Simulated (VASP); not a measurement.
## SiSe3: single point with PBE

The system is SiSe3.

```
Si Se
1.0
     2.89796    5.01942    0.00000
    -2.89796    5.01942    0.00000
     0.00000    0.00000    8.68994
Si Se
2 6
Direct
  0.66667 0.66667 0.25000
  0.33333 0.33333 0.75000
  0.28188 0.05139 0.25000
  0.94861 0.33327 0.75000
  0.66673 0.28188 0.25000
  0.71812 0.94861 0.75000
  0.05139 0.66673 0.25000
  0.33327 0.71812 0.75000
```

```
Program             : VASP 6.6.1
Task                : single point
Functional          : PBE
Potentials or basis : VASP PAW PBE potentials, release 64 (Si, Se)
Cutoff              : 520 eV
k mesh              : 6 × 6 × 4
Occupations         : methfessel-paxton, width 0.2773 eV
Spin                : no spin polarisation
```

```json
{
 "Pressure": "0.1 GPa",
 "Largest force": "0.022 eV/Å",
 "Band gap on the k mesh": "zero (bands 22 and 23 overlap by 1.14 eV)"
}
```

Forces in eV/Å, atoms in the order of the input:
```
Si   0.000  0.000  0.000
Si   0.000  0.000  0.000
Se  -0.022  0.000  0.000
Se  -0.010 -0.019  0.000
Se   0.011 -0.019  0.000
Se   0.022  0.000  0.000
Se   0.010  0.019  0.000
Se  -0.011  0.019  0.000
```

Stress tensor (GPa, compression positive):
```
0.13 0.00 0.00
0.00 0.13 0.00
0.00 0.00 0.03
```

Levels at points of the mesh, in eV from the Fermi level:
```
           k point  band 20  band 21  band 22  band 23  band 24  band 25
(0.00, 0.00, 0.00)    -0.55     1.00     1.00     1.01     1.01     1.88
(0.50, 0.00, 0.00)    -1.23    -1.10    -0.82    -0.13    -0.12     2.25
(0.00, 0.00, 0.50)    -0.58     1.01     1.01     1.01     1.01     2.18
(0.50, 0.00, 0.50)    -1.24    -0.94    -0.94    -0.13    -0.13     2.31
```

Run time: 100 s on 1 thread of Intel(R) Xeon(R) 6975P-C (Granite Rapids), on a shared host, peak memory 0.47 GiB.

Caveat: this functional lacks dispersion, which binds layers or chains, so the pressure and a relaxed spacing across them are unreliable.
